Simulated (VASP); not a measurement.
Write the native input for VASP 6.6.1 that does the following.

| Item | Value |
| --- | --- |
| Task | single point |
| Functional | PBE |
| Potentials or basis | VASP PAW PBE potentials, release 64 (Si) |
| Cutoff | 520 eV |
| k mesh | 6 × 6 × 10 |
| Occupations | gaussian, width 0.1 eV |
| Spin | no spin polarisation |
| Dipole correction | no |
| Further INCAR settings | ALGO = Normal; EDIFF = 1e-06; NBANDS = 26 |

The structure of Si lies in POSCAR:

```
Si
1.0
    6.9972418057      0.0000000000      0.0000000000
    0.0000000000      6.9972418057      0.0000000000
    0.0000000000      0.0000000000      3.7756453432
Si
8
Direct
    0.1051957214      0.3289936490      0.2415386635
    0.8948042786      0.6710063510      0.7415386635
    0.6710063510      0.1051957214      0.9915386635
    0.3289936490      0.8948042786      0.4915386635
    0.3289936490      0.1051957214      0.0084613365
    0.6710063510      0.8948042786      0.5084613365
    0.8948042786      0.3289936490      0.7584613365
    0.1051957214      0.6710063510      0.2584613365
```

The cell was generated, and may not be a known phase.

The input as run:

INCAR

```
SYSTEM = Si
PREC = Accurate
ENCUT = 520
EDIFF = 1E-6
ISMEAR = 0
SIGMA = 0.1
LREAL = .False.
LASPH = .True.
NELM = 60
ALGO = Normal
ISIF = 2
LWAVE = .False.
LCHARG = .False.
GGA = PE
NBANDS = 26
```

KPOINTS

```
Automatic mesh
0
Gamma
  6 6 10
  0 0 0
```

Potentials or basis: VASP PAW PBE potentials, release 64 (Si).

Run with:

```console
$ cat potpaw_PBE.64/Si/POTCAR > POTCAR
$ mpirun -np 1 vasp_std > vasp.out
```

It gave:

| Item | Value |
| --- | --- |
| Pressure | -0.1 GPa |
| Largest force | 0.006 eV/Å |
| Band gap on the k mesh | 0.01 eV (least direct gap 0.28 eV) |

Caveat: the smearing spreads over this small gap.

Wall time 4.2 min on 1 thread of Intel(R) Xeon(R) Platinum 8488C (Sapphire Rapids), on a shared host, peak memory 0.38 GiB.
